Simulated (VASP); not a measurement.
# In2Te2O (Cmmm) in VASP: single point with PBE

Aim: the single point of In2Te2O with PBE.

Program: VASP 6.6.1. These are calculated values, not measurements. Logs are shortened: lines on timing, memory, paths and dates and some standing lists are left out, and cuts for length are marked.

### 1 The cell of the first run

The structure is orthorhombic, space group Cmmm (No. 65). The conventional cell has a = 6.482 Å, b = 9.871 Å, c = 6.090 Å, α = 90.00°, β = 90.00°, γ = 90.00°. Within 3.7 Å of In (site symmetry mmm) lie 2 Te at 2.83 Å and 2 In at 3.05 Å and 2 O at 3.24 Å. In (site symmetry mmm) has 2 In at 3.05 Å and 4 Te at 4.16 Å within 4.2 Å. Within 2.9 Å of Te (site symmetry m2m) lie 1 O at 2.11 Å and 1 In at 2.83 Å. O (site symmetry mmm) has 2 Te at 2.11 Å within 2.8 Å.

The cell was generated, and may not be a known phase.

### 2 Single point, PBE

INCAR

```
SYSTEM = In2Te2O
  ALGO = Normal
  EDIFF = 1E-6
  ENCUT = 600
  GGA = PE
  GGA_COMPAT = .False.
  ISIF = 2
  ISMEAR = 0
  LASPH = .True.
  LCHARG = .True.
  LELF = .True.
  LREAL = .False.
  LVHAR = .True.
  LWAVE = .False.
  NBANDS = 30
  NELM = 120
  PREC = Accurate
  SIGMA = 0.15
```

KPOINTS

```
k-points
0
Gamma
  2 2 2
  0 0 0
```

POSCAR

```
In2Te2O
1.0
    3.2411685109     -4.9356706640      0.0000000000
    3.2411685109      4.9356706640      0.0000000000
    0.0000000000      0.0000000000      6.0900144600
In Te O
2 2 1
Direct
    0.0000000000      0.0000000000      0.0000000000
    0.0000000000      0.0000000000      0.5000000000
    0.2864233738      0.7135766262      0.0000000000
    0.7135766262      0.2864233738      0.0000000000
    0.5000000000      0.5000000000      0.0000000000
```

Potentials or basis: VASP PAW PBE potentials, release 64 (In_d, Te, O).

On the command line:

```console
> cat potpaw_PBE.64/In_d/POTCAR potpaw_PBE.64/Te/POTCAR potpaw_PBE.64/O/POTCAR > POTCAR
> mpirun -np 1 vasp_std > vasp.out
```

OUTCAR:

```text
SYSTEM = In2Te2O
   EDIFF = 1E-6
   ENCUT = 600
   GGA = PE
   ISIF = 2
   ISMEAR = 0
   LASPH = .True.
   LREAL = .False.
   NELM = 120
   PREC = Accurate

 ion  position               nearest neighbor table
   1  0.000  0.000  0.000-   3 2.83   4 2.83   2 3.05   2 3.05
   2  0.000  0.000  0.500-   1 3.05   1 3.05
   3  0.286  0.714  0.000-   5 2.11   1 2.83   4 3.32   4 3.32
   4  0.714  0.286  0.000-   5 2.11   1 2.83   3 3.32   3 3.32
   5  0.500  0.500  0.000-   3 2.11   4 2.11

  LATTYP: Found a base centered orthorhombic cell.
 ALAT       =     6.4823370218
 B/A-ratio  =     1.5228059409
 C/A-ratio  =     0.9394782221

  Lattice vectors:

 A1 = (   3.2411685109,  -4.9356706640,   0.0000000000)
 A2 = (   3.2411685109,   4.9356706640,   0.0000000000)
 A3 = (   0.0000000000,   0.0000000000,   6.0900144600)

Analysis of symmetry for initial positions (statically):
=====================================================================
 Subroutine PRICEL returns:
 Original cell was already a primitive cell.

 Routine SETGRP: Setting up the symmetry group for a
 base centered orthorhombic supercell.

 Subroutine GETGRP returns: Found  8 space group operations
 (whereof  8 operations were pure point group operations)
 out of a pool of  8 trial point group operations.

The static configuration has the point symmetry D_2h.

Analysis of symmetry for dynamics (positions and initial velocities):
=====================================================================
 Subroutine PRICEL returns:
 Original cell was already a primitive cell.

 Routine SETGRP: Setting up the symmetry group for a
 base centered orthorhombic supercell.

 Subroutine GETGRP returns: Found  8 space group operations
 (whereof  8 operations were pure point group operations)
 out of a pool of  8 trial point group operations.

The dynamic configuration has the point symmetry D_2h.

 Subroutine INISYM returns: Found  8 space group operations
 (whereof  8 operations are pure point group operations),
 and found     1 'primitive' translations

----------------------------------------------------------------------------------------

                                     Primitive cell

  volume of cell :     194.8481

  direct lattice vectors                    reciprocal lattice vectors
     3.241168511 -4.935670664  0.000000000     0.154265352 -0.101303356  0.000000000
     3.241168511  4.935670664  0.000000000     0.154265352  0.101303356  0.000000000
     0.000000000  0.000000000  6.090014460     0.000000000  0.000000000  0.164203223

  length of vectors
     5.904745398  5.904745398  6.090014460     0.184553972  0.184553972  0.164203223

  position of ions in fractional coordinates (direct lattice)
     0.000000000  0.000000000  0.000000000
     0.000000000  0.000000000  0.500000000
     0.286423374  0.713576626  0.000000000
     0.713576626  0.286423374  0.000000000
     0.500000000  0.500000000  0.000000000

  ion indices of the primitive-cell ions
   primitive index   ion index
                 1           1
                 2           2
                 3           3
                 4           4
                 5           5

----------------------------------------------------------------------------------------

 KPOINTS: k-points

Automatic generation of k-mesh.
 Grid dimensions read from file:
 generate k-points for:    2    2    2

 Generating k-lattice:

  Cartesian coordinates                     Fractional coordinates (reciprocal lattice)
     0.077132676 -0.050651678  0.000000000     0.500000000  0.000000000  0.000000000
     0.077132676  0.050651678  0.000000000     0.000000000  0.500000000  0.000000000
     0.000000000  0.000000000  0.082101611     0.000000000  0.000000000  0.500000000

  Length of vectors
     0.092276986  0.092276986  0.082101611

  Shift w.r.t. Gamma in fractional coordinates (k-lattice)
     0.000000000  0.000000000  0.000000000

 Subroutine IBZKPT returns following result:
 ===========================================

 Found      6 irreducible k-points:

 Following reciprocal coordinates:
            Coordinates               Weight
  0.000000  0.000000  0.000000      1.000000
  0.500000  0.000000  0.000000      2.000000
  0.500000  0.500000  0.000000      1.000000
  0.000000  0.000000  0.500000      1.000000
  0.500000  0.000000  0.500000      2.000000
  0.500000  0.500000  0.500000      1.000000
   k-points           NKPTS =      6   k-points in BZ     NKDIM =      6   number of bands    NBANDS=     30
   number of dos      NEDOS =    301   number of ions     NIONS =      5
   total plane-waves  NPLWV = 115200
   dimension x,y,z NGX =    48 NGY =   48 NGZ =   50
   dimension x,y,z NGXF=    96 NGYF=   96 NGZF=  100
   ions per type =               2   2   1
   NGX,Y,Z   is equivalent  to a cutoff of  13.51, 13.51, 13.65 a.u.
   NGXF,Y,Z  is equivalent  to a cutoff of  27.03, 27.03, 27.30 a.u.
 SYSTEM =  In2Te2O
   PREC   = accura    normal or accurate (medium, high low for compatibility)
   ISTART =      0    job   : 0-new  1-cont  2-samecut
   ICHARG =      2    charge: 1-file 2-atom 10-const
   ISPIN  =      1    spin polarized calculation?
   LNONCOLLINEAR =      F non collinear calculations
   LSORBIT =      F    spin-orbit coupling
   LASPH  =      T    aspherical Exc in radial PAW
   ENCUT  =  600.0 eV  44.10 Ry    6.64 a.u.  11.79 11.79 12.16*2*pi/ulx,y,z
   NELM   =    120;   NELMIN=  2; NELMDL= -5     # of ELM steps
   EDIFF  = 0.1E-05   stopping-criterion for ELM
   LREAL  =      F    real-space projection
   EDIFFG = 0.1E-04   stopping-criterion for IOM
   NSW    =      0    number of steps for IOM
   IBRION =     -1    ionic relax: 0-MD 1-quasi-New 2-CG
   NFREE  =      0    steps in history (QN), initial steepest desc. (CG)
   ISIF   =      2    stress and relaxation
   ISYM   =      2    0-nonsym 1-usesym 2-fastsym
   POTIM  = 0.5000    time-step for ionic-motion
   TEBEG  =    0.0;   TEEND  =   0.0 temperature during run
   PSTRESS=    0.0 pullay stress
   NELECT =      44.0000    total number of electrons
   NUPDOWN=      -1.0000    fix difference up-down
   EMIN   =  10.00;   EMAX   =-10.00  energy-range for DOS
   EFERMI =   0.00;   METHOD = LEGACY
   ISMEAR =     0;   SIGMA  =   0.15  broadening in eV -4-tet -1-fermi 0-gaus
   EFERMI_NEDOS =   21; number of points for ismear=-14 and -15
   IALGO  =     38    algorithm
   IMIX   =      4    mixing-type and parameters
     AMIX     =   0.40;   BMIX     =  1.00
     AMIX_MAG =   1.60;   BMIX_MAG =  1.00
  volume/ion in A,a.u.               =      38.97       262.98
  Fermi-wavevector in a.u.,A,eV,Ry     =   0.996920  1.883906 13.522146  0.993850
  Thomas-Fermi vector in A             =   2.129041
   LORBIT       =      0    0 simple, 1 ext, 2 COOP (PROOUT), +10 PAW based schemes
   GGA     = PE    functional components
   LHFCALC =     F    Hartree Fock is set to
   AEXX    =    0.0000 exact exchange contribution
   IVDW    =     0    specifies the selected vdW correction
   LEPSILON=     F    determine dielectric tensor
   LRPA    =     F    only Hartree local field effects (RPA)
 non-spin polarized calculation
 Gauss-broadening in eV      SIGMA  =   0.15
  energy-cutoff  :      600.00
  volume of cell :      194.85
 maximum number of plane-waves:      6536
 NGX is ok and might be reduce to    48

 number of electron      43.9999997 magnetization

 Free energy of the ion-electron system (eV)
  ---------------------------------------------------
  ext. energy  EPLUGINS =         0.00000000
  ---------------------------------------------------
  free energy    TOTEN  =       -16.03515941 eV

  energy without entropy =      -15.99657301  energy(sigma->0) =      -16.01586621

 E-fermi :   2.7629     XC(G=0):  -7.4326

 val. band max:        2.7217518413   @ k =   0.5000   0.0000   0.0000
 cond. band min:       2.9433576511   @ k =   0.5000   0.5000   0.5000
 fundamental gap:      0.2216058099
 Fermi energy:         2.7628961600

 k-point     1 :       0.0000    0.0000    0.0000
  band No.  band energies     occupation
      1     -15.4857      2.00000
      2     -12.4393      2.00000
      3     -12.3772      2.00000
      4     -12.3721      2.00000
      5     -12.3189      2.00000
      6     -12.2789      2.00000
[... 22 lines left out ...]
     29       6.8516      0.00000
     30       8.3366      0.00000

 k-point     2 :       0.5000    0.0000    0.0000
  band No.  band energies     occupation
      1     -15.4679      2.00000
      2     -12.4392      2.00000
      3     -12.3770      2.00000
      4     -12.3719      2.00000
      5     -12.3191      2.00000
      6     -12.2791      2.00000
[... 22 lines left out ...]
     29       7.7620      0.00000
     30       8.9036      0.00000

 k-point     3 :       0.5000    0.5000    0.0000
  band No.  band energies     occupation
      1     -15.4583      2.00000
      2     -12.4387      2.00000
      3     -12.3765      2.00000
      4     -12.3717      2.00000
      5     -12.3190      2.00000
      6     -12.2794      2.00000
[... 22 lines left out ...]
     29       7.3610      0.00000
     30       7.4558      0.00000

 k-point     4 :       0.0000    0.0000    0.5000
  band No.  band energies     occupation
      1     -15.4853      2.00000
      2     -12.3803      2.00000
      3     -12.3768      2.00000
      4     -12.2927      2.00000
      5     -12.2713      2.00000
      6     -12.2500      2.00000
[... 22 lines left out ...]
     29       6.6735      0.00000
     30       7.1509      0.00000

 k-point     5 :       0.5000    0.0000    0.5000
  band No.  band energies     occupation
      1     -15.4677      2.00000
      2     -12.3802      2.00000
      3     -12.3765      2.00000
      4     -12.2927      2.00000
      5     -12.2711      2.00000
      6     -12.2503      2.00000
[... 22 lines left out ...]
     29       7.6483      0.00000
     30       8.7358      0.00000

 k-point     6 :       0.5000    0.5000    0.5000
  band No.  band energies     occupation
      1     -15.4581      2.00000
      2     -12.3804      2.00000
      3     -12.3761      2.00000
      4     -12.2928      2.00000
      5     -12.2709      2.00000
      6     -12.2510      2.00000
[... 22 lines left out ...]
     29       7.2173      0.00000
     30       8.6794      0.00000

------------------------ aborting loop because EDIFF is reached ----------------------------------------

  FORCE on cell =-STRESS in cart. coord.  units (eV):
  Direction    XX          YY          ZZ          XY          YZ          ZX
  --------------------------------------------------------------------------------------
  -------------------------------------------------------------------------------------
  Total       -0.6312801      0.5989024      0.5359805      0.0000000      0.0000000      0.0000000
  in kB       -5.1908276      4.9245953      4.4072075      0.0000000      0.0000000      0.0000000
  external PRESSURE =       1.3803251 kB  Pullay stress =       0.0000000 kB

 VOLUME and BASIS-vectors are now :
 -----------------------------------------------------------------------------
  energy-cutoff  :      600.00
  volume of cell :      194.85
      direct lattice vectors                 reciprocal lattice vectors
     3.241168511 -4.935670664  0.000000000     0.154265352 -0.101303356  0.000000000
     3.241168511  4.935670664  0.000000000     0.154265352  0.101303356  0.000000000
     0.000000000  0.000000000  6.090014460     0.000000000  0.000000000  0.164203223

 POSITION                                       TOTAL-FORCE (eV/Angst)
 -----------------------------------------------------------------------------------
      0.00000      0.00000      0.00000         0.000000      0.000000      0.000000
      0.00000      0.00000      3.04501        -0.000000      0.000000      0.000000
      3.24117      2.10829      0.00000        -0.000000     -0.071263     -0.000000
      3.24117     -2.10829      0.00000        -0.000000      0.071263      0.000000
      3.24117      0.00000      0.00000        -0.000000     -0.000000      0.000000
 -----------------------------------------------------------------------------------
    total drift:                               -0.000000      0.000000      0.000000

  FREE ENERGIE OF THE ION-ELECTRON SYSTEM (eV)
  ---------------------------------------------------
  free  energy   TOTEN  =       -16.0351594061 eV

  energy  without entropy=      -15.9965730126  energy(sigma->0) =      -16.01586621
```

Wall time 1.9 min (1 thread of Intel Xeon 8481C, shared host); peak memory 0.35 GiB.

Results:

```
Free energy            : -16.0352 eV
Pressure               : 0.1 GPa
Largest force          : 0.071 eV/Å
Band gap on the k mesh : zero (bands 22 and 23 overlap by 1.26 eV)
```

Forces on the atoms (eV/Å):
```
In   0.000  0.000  0.000
In   0.000  0.000  0.000
Te   0.000 -0.071  0.000
Te   0.000  0.071  0.000
O    0.000  0.000  0.000
```

Stress tensor (GPa, compression positive):
```
-0.52  0.00  0.00
 0.00  0.49  0.00
 0.00  0.00  0.44
```

Caveat: the k points lie up to 0.58 Å⁻¹ apart, too coarse for converged energies and pressures of a metal; spin-orbit coupling is left out, which moves the levels of the heavy elements.

The gap in the log of VASP goes by the Fermi energy; the results here count the filled bands.